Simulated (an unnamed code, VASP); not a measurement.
GaN: VASP beside the unnamed code

```
CELL_PARAMETERS angstrom
2.70828 0.00000 0.00000
0.00000 3.05702 0.00000
0.00000 0.00000 7.06329
ATOMIC_POSITIONS crystal
Ga 0.50000 0.50000 0.17805
Ga 0.50000 0.50000 0.82195
Ga 0.00000 0.00000 0.50000
N 0.50000 0.00000 0.32195
N 0.00000 0.50000 0.00000
N 0.50000 0.00000 0.67805
```

Alike in both runs: task relaxation of cell and atoms; functional PBE; k mesh 6 × 6 × 4; occupations gaussian, width 0.1 eV; no spin polarisation.

|  | VASP | unnamed code |
| --- | --- | --- |
| version | VASP 6.6.1 | unnamed code |
| potentials or method | VASP PAW PBE potentials, release 64 (Ga_d, N), cutoff 600 eV | scalar-relativistic, plane waves, PAW |
| valence electrons in the cell | 54 | 54 |

|  | VASP | unnamed code | unnamed code less VASP |
| --- | --- | --- | --- |
| gap on the k mesh at the Fermi level, each at its own relaxed structure (eV) | none | none | - |
| relaxed volume (Å³/atom) | 12.19 | 12.15 | -0.039 |
| relaxed cell length with the largest relative difference (Å) | 7.603 | 7.589 | -0.0142 |

A gap of «none» marks a metal or a gap that the smearing closes.

The k mesh is coarse, so the values compare programs but aren't converged. Noted on VASP's run: the volume moved by over 15 %.

Time and hardware:

|  | VASP | unnamed code |
| --- | --- | --- |
| wall time | not given | 63 s |
| run on | 1 core | 1 thread |
| processor | Intel Xeon 6975P-C (Granite Rapids) | Arm Neoverse V1 |
| launch command | `mpirun -np 1 vasp_std > vasp.out` | `dft run input.yaml --threads 1 --pin off --max-ram 2560MiB --backend cpu --events-out ev --progress --plain --runs-dir out` |

Each run was timed once on a host shared with other jobs, which can slow it. The unnamed code's time covers its whole relaxation, of 9 steps. The unnamed code was a development build.
